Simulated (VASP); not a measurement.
# LaAlCo2C (a cell with a defect) in VASP: density of states with PBE

Aim: the density of states of LaAlCo2C (a cell with a defect) with PBE.

Program: VASP 6.6.1. These are calculated values, not measurements. Logs are shortened: lines on timing, memory, paths and dates and some standing lists are left out, and cuts for length are marked.

## 1. The cell of the first run

The cell holds a defect, 5 atoms: a = 5.918 Å, b = 4.369 Å, c = 6.021 Å, α = 67.90°, β = 115.84°, γ = 112.97°.

## 2. Density of states, PBE, collinear spin, ferromagnetic start

Input file POSCAR:

```
LaAlCo2C
1.0
   -2.2487270000      3.1209220000      4.4971300000
    4.3691670000     -0.0156730000     -0.0485000000
    2.2258170000      3.2202000000     -4.5744650000
La Co Al C
1 2 1 1
Direct
    0.7860800000      0.3266400000      0.1752460000
    0.2757690000      0.0002060000      0.2882950000
    0.7238010000      0.0033590000      0.7033670000
    0.5018300000      0.5085380000      0.5157440000
    0.9982750000      0.9744270000      0.0073110000
```

Input file INCAR.step1:

```
SYSTEM = LaAlCo2C
PREC     = Accurate       ! precision mode
ENCUT    = 520            ! plane-wave cutoff, eV
EDIFF    = 1E-6           ! SCF threshold, eV
ISMEAR   = -5             ! smearing method
SIGMA    = 0.1            ! smearing width, eV
LREAL    = .False.        ! projectors in reciprocal space
LASPH    = .True.         ! aspherical terms in the spheres
NELM     = 150            ! most SCF steps
ALGO     = Normal         ! electronic algorithm
ISIF     = 2              ! what is computed and relaxed
LWAVE    = .False.        ! write WAVECAR
LCHARG   = .True.         ! write CHGCAR
ISPIN    = 2              ! spin polarisation
MAGMOM   = 0 3 3 0 0      ! initial moments
LMAXMIX  = 6              ! l up to which the mixer works
GGA      = PE             ! functional
NBANDS   = 30             ! bands
```

Input file KPOINTS.step1:

```
Automatic mesh
0
Gamma
  4 5 4
  0 0 0
```

Input file INCAR.step2:

```
SYSTEM = LaAlCo2C
PREC     = Accurate       ! precision mode
ENCUT    = 520            ! plane-wave cutoff, eV
EDIFF    = 1E-6           ! SCF threshold, eV
ISMEAR   = -5             ! smearing method
SIGMA    = 0.1            ! smearing width, eV
LREAL    = .False.        ! projectors in reciprocal space
LASPH    = .True.         ! aspherical terms in the spheres
NELM     = 150            ! most SCF steps
ALGO     = Normal         ! electronic algorithm
ISIF     = 2              ! what is computed and relaxed
LWAVE    = .False.        ! write WAVECAR
LCHARG   = .False.        ! write CHGCAR
ISPIN    = 2              ! spin polarisation
MAGMOM   = 0 3 3 0 0      ! initial moments
LORBIT   = 10             ! projections on sites
LMAXMIX  = 6              ! l up to which the mixer works
GGA      = PE             ! functional
NBANDS   = 30             ! bands
NEDOS    = 1001           ! points of the DOS
ICHARG   = 11             ! starting density
```

Input file KPOINTS.step2:

```
Automatic mesh
0
Gamma
  6 8 6
  0 0 0
```

Potentials or basis: VASP PAW PBE potentials, release 64 (La, Co, Al, C).

On the command line:

```console
> cat potpaw_PBE.64/La/POTCAR potpaw_PBE.64/Co/POTCAR potpaw_PBE.64/Al/POTCAR potpaw_PBE.64/C/POTCAR > POTCAR
> cp INCAR.step1 INCAR
> cp KPOINTS.step1 KPOINTS
> mpirun -np 1 vasp_std > vasp.out
> cp INCAR.step2 INCAR
> cp KPOINTS.step2 KPOINTS
> mpirun -np 1 vasp_std > vasp.out
```

OUTCAR:

```text
SYSTEM = LaAlCo2C
   PREC = Accurate
   ENCUT = 520
   EDIFF = 1E-6
   ISMEAR = -5
   LREAL = .False.
   LASPH = .True.
   NELM = 150
   ISIF = 2
   ISPIN = 2
   LORBIT = 10
   GGA = PE
   ICHARG = 11

 ion  position               nearest neighbor table
   1  0.786  0.327  0.175-   5 2.61   2 3.05   3 3.08   3 3.25   2 3.26   4 3.47
   2  0.276  0.000  0.288-   5 1.77   4 2.59   4 2.64   3 2.74   1 3.05   1 3.26
   3  0.724  0.003  0.703-   5 1.84   4 2.45   4 2.64   2 2.74   1 3.08   1 3.25
   4  0.502  0.509  0.516-   3 2.45   2 2.59   3 2.64   2 2.64   1 3.47
   5  0.998  0.974  0.007-   2 1.77   3 1.84   1 2.61

  LATTYP: Found a triclinic cell.
 ALAT       =    12.4187165732
 B/A-ratio  =     1.1123029167
 C/A-ratio  =     0.8732335814
 COS(alpha) =     0.0003824427
 COS(beta)  =     0.4543697674
 COS(gamma) =     0.8884508443

  Lattice vectors:

 A1 = (   8.6329570000,  -0.1462970000,   8.9260950000)
 A2 = (   8.6100470000,   6.1948250000,   8.8487600000)
 A3 = (   2.1662600000,  -9.5769950000,   4.6033000000)

Analysis of symmetry for initial positions (statically):
=====================================================================
 Subroutine PRICEL returns:
 Original cell was already a primitive cell.

 Routine SETGRP: Setting up the symmetry group for a
 triclinic supercell.

 Subroutine GETGRP returns: Found  1 space group operations
 (whereof  1 operations were pure point group operations)
 out of a pool of  2 trial point group operations.

The static configuration has the point symmetry C_1 .

Analysis of symmetry for dynamics (positions and initial velocities):
=====================================================================
 Subroutine PRICEL returns:
 Original cell was already a primitive cell.

 Routine SETGRP: Setting up the symmetry group for a
 triclinic supercell.

 Subroutine GETGRP returns: Found  1 space group operations
 (whereof  1 operations were pure point group operations)
 out of a pool of  2 trial point group operations.

The dynamic configuration has the point symmetry C_1 .

Analysis of structural, dynamic, and magnetic symmetry:
=====================================================================
 Subroutine PRICEL returns:
 Original cell was already a primitive cell.

 Routine SETGRP: Setting up the symmetry group for a
 triclinic supercell.

 Subroutine GETGRP returns: Found  1 space group operations
 (whereof  1 operations were pure point group operations)
 out of a pool of  2 trial point group operations.

The overall configuration has the point symmetry C_1 .

 Subroutine INISYM returns: Found  1 space group operations
 (whereof  1 operations are pure point group operations),
 and found     1 'primitive' translations

----------------------------------------------------------------------------------------

                                     Primitive cell

  volume of cell :     124.9570

  direct lattice vectors                    reciprocal lattice vectors
    -2.248727000  3.120922000  4.497130000     0.001823630  0.159083983  0.112874688
     4.369167000 -0.015673000 -0.048500000     0.230144913  0.002216240  0.113542719
     2.225817000  3.220200000 -4.574465000    -0.000647273  0.156371043 -0.108842166

  length of vectors
     5.917863254  4.369464288  6.020770664     0.195068538  0.256638932  0.190522805

  position of ions in fractional coordinates (direct lattice)
     0.786080000  0.326640000  0.175246000
     0.275769000  0.000206000  0.288295000
     0.723801000  0.003359000  0.703367000
     0.501830000  0.508538000  0.515744000
     0.998275000  0.974427000  0.007311000

  ion indices of the primitive-cell ions
   primitive index   ion index
                 1           1
                 2           2
                 3           3
[... 28 lines left out ...]

 Found    148 irreducible k-points:

 Following reciprocal coordinates:
            Coordinates               Weight
  0.000000  0.000000  0.000000      1.000000
  0.166667  0.000000  0.000000      2.000000
  0.333333 -0.000000 -0.000000      2.000000
  0.500000  0.000000 -0.000000      1.000000
 -0.000000  0.125000 -0.000000      2.000000
  0.166667  0.125000 -0.000000      2.000000
[... 16 lines left out ...]
 -0.000000  0.500000 -0.000000      1.000000
  0.166667  0.500000  0.000000      2.000000
 [... further k-points ...]
   k-points           NKPTS =    148   k-points in BZ     NKDIM =    148   number of bands    NBANDS=     30
   number of dos      NEDOS =   1001   number of ions     NIONS =      5
   total plane-waves  NPLWV =  73728
   dimension x,y,z NGX =    48 NGY =   32 NGZ =   48
   dimension x,y,z NGXF=    96 NGYF=   64 NGZF=   96
   ions per type =               1   2   1   1
   NGX,Y,Z   is equivalent  to a cutoff of  13.48, 12.18, 13.25 a.u.
   NGXF,Y,Z  is equivalent  to a cutoff of  26.97, 24.35, 26.51 a.u.
 SYSTEM =  LaAlCo2C
   PREC   = accura    normal or accurate (medium, high low for compatibility)
   ISTART =      0    job   : 0-new  1-cont  2-samecut
   ICHARG =     11    charge: 1-file 2-atom 10-const
   ISPIN  =      2    spin polarized calculation?
   LNONCOLLINEAR =      F non collinear calculations
   LSORBIT =      F    spin-orbit coupling
   LASPH  =      T    aspherical Exc in radial PAW
   ENCUT  =  520.0 eV  38.22 Ry    6.18 a.u.  11.00  8.12 11.19*2*pi/ulx,y,z
   NELM   =    150;   NELMIN=  2; NELMDL=  0     # of ELM steps
   EDIFF  = 0.1E-05   stopping-criterion for ELM
   LREAL  =      F    real-space projection
   EDIFFG = 0.1E-04   stopping-criterion for IOM
   NSW    =      0    number of steps for IOM
   IBRION =     -1    ionic relax: 0-MD 1-quasi-New 2-CG
   NFREE  =      0    steps in history (QN), initial steepest desc. (CG)
   ISIF   =      2    stress and relaxation
   ISYM   =      2    0-nonsym 1-usesym 2-fastsym
   POTIM  = 0.5000    time-step for ionic-motion
   TEBEG  =    0.0;   TEEND  =   0.0 temperature during run
   PSTRESS=    0.0 pullay stress
   NELECT =      36.0000    total number of electrons
   NUPDOWN=      -1.0000    fix difference up-down
   EMIN   =  10.00;   EMAX   =-10.00  energy-range for DOS
   EFERMI =   0.00;   METHOD = LEGACY
   ISMEAR =    -5;   SIGMA  =   0.10  broadening in eV -4-tet -1-fermi 0-gaus
   EFERMI_NEDOS =   21; number of points for ismear=-14 and -15
   IALGO  =     38    algorithm
   IMIX   =      4    mixing-type and parameters
     AMIX     =   0.40;   BMIX     =  1.00
     AMIX_MAG =   1.60;   BMIX_MAG =  1.00
  volume/ion in A,a.u.               =      24.99       168.65
  Fermi-wavevector in a.u.,A,eV,Ry     =   1.081240  2.043248 15.906305  1.169080
  Thomas-Fermi vector in A             =   2.217252
   LORBIT       =     10    0 simple, 1 ext, 2 COOP (PROOUT), +10 PAW based schemes
   GGA     = PE    functional components
   LHFCALC =     F    Hartree Fock is set to
   AEXX    =    0.0000 exact exchange contribution
   IVDW    =     0    specifies the selected vdW correction
   LEPSILON=     F    determine dielectric tensor
   LRPA    =     F    only Hartree local field effects (RPA)
 spin polarized calculation
 Fermi weights with tetrahedron method with Bloechl corrections
  energy-cutoff  :      520.00
  volume of cell :      124.96
 maximum number of plane-waves:      3384
 NGX is ok and might be reduce to    48

 number of electron      36.0000004 magnetization       0.0009731

 Free energy of the ion-electron system (eV)
  ---------------------------------------------------
  ext. energy  EPLUGINS =         0.00000000
  ---------------------------------------------------
  free energy    TOTEN  =       -29.73496495 eV

  energy without entropy =      -29.73496495  energy(sigma->0) =      -29.73496495

 E-fermi :   3.8224     XC(G=0):  -8.7595

 val. band max:        3.8500657815   @ k =  -0.1667   0.1250   0.5000
 cond. band min:       3.7897403634   @ k =  -0.1667  -0.2500   0.3333
 fundamental gap:     -0.0603254182
 Fermi energy:         3.8224209842

 spin component 1

 k-point     1 :       0.0000    0.0000    0.0000
  band No.  band energies     occupation
      1     -28.8178      1.00000
      2     -12.5667      1.00000
      3     -12.5411      1.00000
      4     -12.4538      1.00000
      5      -5.8354      1.00000
      6      -1.4733      1.00000
[... 781 lines left out ...]
     29       6.0962      0.00000
     30       6.2958      0.00000

 [... further k-points ...]

 spin component 2

 k-point     1 :       0.0000    0.0000    0.0000
  band No.  band energies     occupation
      1     -28.8178      1.00000
      2     -12.5668      1.00000
      3     -12.5412      1.00000
      4     -12.4539      1.00000
      5      -5.8356      1.00000
      6      -1.4733      1.00000
[... 781 lines left out ...]
     29       6.0963      0.00000
     30       6.2958      0.00000

 [... further k-points ...]

------------------------ aborting loop because EDIFF is reached ----------------------------------------

  FORCE on cell =-STRESS in cart. coord.  units (eV):
  Direction    XX          YY          ZZ          XY          YZ          ZX
  --------------------------------------------------------------------------------------
  -------------------------------------------------------------------------------------
  Total       -8.0510163    -13.1291737     -4.7518490      0.2053040     -0.3712769      0.6120027
  in kB     -103.2287973   -168.3400905    -60.9274215      2.6323735     -4.7604513      7.8469969
  external PRESSURE =    -110.8321031 kB  Pullay stress =       0.0000000 kB

 VOLUME and BASIS-vectors are now :
 -----------------------------------------------------------------------------
  energy-cutoff  :      520.00
  volume of cell :      124.96
      direct lattice vectors                 reciprocal lattice vectors
    -2.248727000  3.120922000  4.497130000     0.001823630  0.159083983  0.112874688
     4.369167000 -0.015673000 -0.048500000     0.230144913  0.002216240  0.113542719
     2.225817000  3.220200000 -4.574465000    -0.000647273  0.156371043 -0.108842166

 POSITION                                       TOTAL-FORCE (eV/Angst)
 -----------------------------------------------------------------------------------
      0.04953      3.01250      2.71761        -0.354334      0.131481      0.485935
      0.02246      1.78902     -0.07864        -0.097361     -0.152005     -0.156233
     -0.04739      4.52386      0.03734         0.195301      0.843380     -0.321669
      2.24136      3.21900     -0.12712        -0.300674     -0.319725      0.045431
      2.02886      3.12381      4.40867         0.557070     -0.503130     -0.053464
 -----------------------------------------------------------------------------------
    total drift:                               -0.002924      0.001030     -0.000034

  FREE ENERGIE OF THE ION-ELECTRON SYSTEM (eV)
  ---------------------------------------------------
  free  energy   TOTEN  =       -29.7349649462 eV

  energy  without entropy=      -29.7349649462  energy(sigma->0) =      -29.73496495

 total charge

# of ion       s       p       d       f       tot
--------------------------------------------------
    1        2.023   5.632   0.642   0.142   8.439
    2        0.492   0.394   7.370   0.000   8.255
    3        0.477   0.373   7.359   0.000   8.209
    4        0.460   0.314   0.000   0.000   0.774
    5        0.932   1.346   0.000   0.000   2.278
--------------------------------------------------
tot          4.384   8.059  15.371   0.142  27.956

 magnetization (x)

# of ion       s       p       d       f       tot
--------------------------------------------------
    1        0.000  -0.000  -0.000  -0.000  -0.000
    2        0.000   0.000   0.002   0.000   0.003
    3       -0.000  -0.000  -0.001   0.000  -0.001
    4       -0.000  -0.000   0.000   0.000  -0.000
    5       -0.000  -0.000   0.000   0.000  -0.000
--------------------------------------------------
tot          0.000  -0.000   0.001  -0.000   0.001
```

Run time: 21 min. Hardware: 1 thread of Intel Xeon Platinum 8488C (Sapphire Rapids), shared host; peak memory 1 GiB.

What came out:

```
Net moment                                            : 0.00 μB per cell
Valence electrons inside the program's atomic spheres : La 8.44; Co 8.26, 8.21; Al 0.77; C 2.28
```

Caveat: the starting moments collapsed, and a magnetic state may lie lower; spin-orbit coupling is left out, which moves the levels of the heavy elements; tetrahedron occupations give inexact forces and stress in metals.
